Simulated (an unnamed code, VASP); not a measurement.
# One calculation of ScInS3, two programs

```
CELL_PARAMETERS angstrom
5.29840 0.00000 0.00000
-2.64920 4.58855 0.00000
0.00000 0.00000 4.96423
ATOMIC_POSITIONS crystal
Sc 0.00000 0.00000 0.00000
In 0.00000 0.00000 0.50000
S 0.50000 0.00000 0.00000
S 0.00000 0.50000 0.00000
S 0.50000 0.50000 0.00000
```

Alike in both runs: task relaxation of cell and atoms; functional PBE; k mesh 6 × 6 × 4; occupations gaussian, width 0.1 eV; no spin polarisation.

```csv
,VASP,unnamed code
version,VASP 6.6.1,unnamed code
potentials or method,"VASP PAW PBE potentials, release 64 (Sc_sv, In_d, S), cutoff 600 eV","scalar-relativistic, plane waves, PAW"
valence electrons in the cell,42,42
```

```tsv
	VASP	unnamed code	unnamed code less VASP
gap on the k mesh at the Fermi level, each at its own relaxed structure (eV)	none	none	-
relaxed volume (Å³/atom)	29.13	29.08	-0.044
relaxed cell length with the largest relative difference (Å)	5.293	5.291	-0.0028
```

A gap of «none» marks a metal or a gap that the smearing closes.

Noted on VASP's run: the volume moved by over 15 %.

Run times:

- unnamed code: 105 s of wall time on 1 thread of an Intel Xeon at 2.5 GHz (Skylake/Cascade Lake), started by `dft run input.yaml --threads 1 --pin off --max-ram 2560MiB --backend cpu --events-out ev --progress --plain --runs-dir out`.

Each run was timed once on a shared host, so it is rough. The unnamed code's time covers its whole relaxation, of 9 steps. The unnamed code was a development build.
